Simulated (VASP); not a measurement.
A run of VASP 6.6.1 is set up as follows.

The input INCAR:

```
PREC     = Accurate       # precision mode
ENCUT    = 500            # plane-wave cutoff, eV
EDIFF    = 1E-6           # SCF threshold, eV
ISMEAR   = 0              # smearing method
SIGMA    = 0.1            # smearing width, eV
LREAL    = False          # projectors in reciprocal space
LASPH    = True           # aspherical terms in the spheres
NELM     = 120            # most SCF steps
ALGO     = Normal         # electronic algorithm
ISIF     = 2              # what is computed and relaxed
LWAVE    = False          # write WAVECAR
LCHARG   = False          # write CHGCAR
GGA      = CA             # functional
NBANDS   = 17             # bands
GGA_COMPAT= False
```

KPOINTS

```
regular mesh
0
Gamma
  9 9 18
```

The input POSCAR:

```
Pd
1.0
    3.9621891203      0.0000000000     -0.0000000001
    0.0000000000      3.9621891203      0.0000000000
   -1.9810945601      0.0000000000      1.8239557919
Pd
2
Direct
    0.0000000000      0.0000000000      0.0000000000
    0.5000000000      0.5000000000      0.0000000000
```

Potentials or basis: VASP PAW LDA potentials, release 64 (Pd).

The run is started by

```bash
$ cat potpaw_LDA.64/Pd/POTCAR > POTCAR
$ mpirun -np 1 vasp_std > vasp.out
```

Task: Predict the pressure.

Result: -2.0 GPa.

Task: Estimate the band gap on the k mesh.

Result: Zero (bands 10 and 11 overlap by 1.29 eV).

Stress tensor (GPa, compression positive):
```
-3.18  0.00  0.00
 0.00 -3.18  0.00
 0.00  0.00  0.27
```

Cost: the LDA single point behind this (2 atoms in its input) needed 96 s on one MPI rank of Intel Xeon 8481C. The host was shared with other jobs, which can slow a run.
